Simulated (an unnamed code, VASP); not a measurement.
# MoS2 in VASP and in the unnamed code

Contents of POSCAR:

```
MoS2
1.0
    3.2475559073      0.0000000000      0.0000000000
   -1.6237779536      2.8124659159      0.0000000000
    0.0000000000      0.0000000000     30.5725179208
Mo S
1 2
Direct
    0.3333333333      0.6666666667      0.2943820337
    0.6666666667      0.3333333333      0.3445156603
    0.6666666667      0.3333333333      0.2442484070
```

The input INCAR.step1:

```
PREC = Accurate ; ENCUT = 520
ISMEAR = 0 ; SIGMA = 0.01
LREAL = False ; LASPH = True
NELM = 60 ; LDIPOL = True
IDIPOL = 3 ; DIPOL = 0.5 0.5 0.294
NBANDS = 20 ; GGA = PE
ALGO = Normal ; EDIFF = 1E-4
LWAVE = True ; LCHARG = False
```

File INCAR.step2:

```
PREC = Accurate ; ENCUT = 520
EDIFF = 1E-6 ; ISMEAR = 0
SIGMA = 0.01 ; LREAL = False
LASPH = True ; NELM = 60
ALGO = Normal ; ISIF = 2
LWAVE = False ; LCHARG = False
LDIPOL = True ; IDIPOL = 3
DIPOL = 0.5 0.5 0.294 ; METAGGA = R2SCAN
LMIXTAU = True ; NBANDS = 20
ISTART = 1
```

File KPOINTS:

```
Automatic mesh
0
Gamma
  12 12 1
```

Input for the unnamed code:

```yaml
crystal:
  lattice:
    - [3.2475559073, 0.0, 0.0]
    - [-1.6237779536, 2.8124659159, 0.0]
    - [0.0, 0.0, 30.5725179208]
  atoms:
    - { symbol: Mo, position: [0.3333333333, 0.6666666667, 0.2943820337] }
    - { symbol: S, position: [0.6666666667, 0.3333333333, 0.3445156603] }
    - { symbol: S, position: [0.6666666667, 0.3333333333, 0.244248407] }
  periodic: [true, true, false]
kpoints:
  mp_grid: { grid: [12, 12, 1] }
  band_path:
    path: [[0.0, 0.0, 0.0], [0.5, 0.0, 0.0], [0.3333333333, 0.3333333333, 0.0]]
    npoints: 1
hamiltonian:
  xc: r2scan
scf:
  occupations: { method: fixed }
  n_extra_bands: 4
output:
  forces: true
  stress: true
  eigenvalues: true
```

Change from the starting cell: hydrostatic strain +2.0%.

Alike in both runs: task single point; functional r2SCAN; k mesh 12 × 12 × 1; no spin polarisation.

|  | VASP | unnamed code |
| --- | --- | --- |
| version | VASP 6.6.1 | unnamed code |
| potentials or method | VASP PAW PBE potentials, release 64 (Mo_sv, S) | plane waves, PAW |
| plane-wave cutoff (eV) | 520 | 500 |
| occupations | gaussian, width 0.01 eV | fixed |
| valence electrons in the cell | 26 | 26 |

```csv
,VASP,unnamed code,unnamed code less VASP
gap on the k mesh at the Fermi level (eV),1.22,1.21,-0.014
```

VASP's potentials were made for PBE, not for r2SCAN.

Cost of the runs:

- unnamed code: 7.6 s of wall time on 4 threads of an Arm Neoverse V2, started by `dft run input.yaml --threads 4 --pin off --max-ram 5529MiB --backend cpu --events-out ev --progress --plain --runs-dir out`.

Each run was timed once on a shared host, so it is rough. A time includes anything else that the run computed. The unnamed code was a development build. These times show the scale of the cost.
